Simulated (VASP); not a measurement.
Input of a VASP 6.6.1 run:

The input INCAR:

```
SYSTEM = CsPbCl3
  PREC = Accurate
  ENCUT = 520
  EDIFF = 1E-6
  ISMEAR = 0
  SIGMA = 0.05
  LREAL = .False.
  LASPH = .True.
  NELM = 80
  ALGO = Normal
  ISIF = 2
  LWAVE = .False.
  LCHARG = .False.
  GGA = PS
  NBANDS = 30
```

KPOINTS

```
regular mesh
0
Gamma
  6 6 6
  0 0 0
```

The input POSCAR:

```
CsPbCl3
1.0
    3.9732055433      2.1317415331      3.1290985734
   -3.9732055433      2.1317415331      3.1290985734
    0.0000000000     -4.7500523368      3.4731882669
Cs Pb Cl
1 1 3
Direct
    0.5000000000      0.5000000000      0.5000000000
    0.0000000000      0.0000000000      0.0000000000
    0.5000000000      0.0001652038      0.9998347962
    0.0001652038      0.9998347962      0.5000000000
    0.9998347962      0.5000000000      0.0001652038
```

Potentials or basis: VASP PAW PBE potentials, release 64 (Cs_sv, Pb_d, Cl).

Run with:

```sh
$ cat potpaw_PBE.64/Cs_sv/POTCAR potpaw_PBE.64/Pb_d/POTCAR potpaw_PBE.64/Cl/POTCAR > POTCAR
$ mpirun -np 1 vasp_std > vasp.out
```

(1) Predict the band gap on the k mesh.

(2) What does it give for the pressure?

## Answers

(1) 1.44 eV.

(2) 0.3 GPa.

Caveat: the cell differs from its parent crystal (strain -0.1000 x Voigt [0, 0, 0, 1, 0, 0]); the PAW data sets were made with another functional, which shifts forces and pressure a little; spin-orbit coupling is left out, which moves the levels of the heavy elements.

The PBEsol single point behind this (5 atoms in its input) took 5.4 min of wall time on one MPI rank of Intel Xeon Platinum 8275CL (Skylake/Cascade Lake). The host was shared with other jobs, which can slow a run.
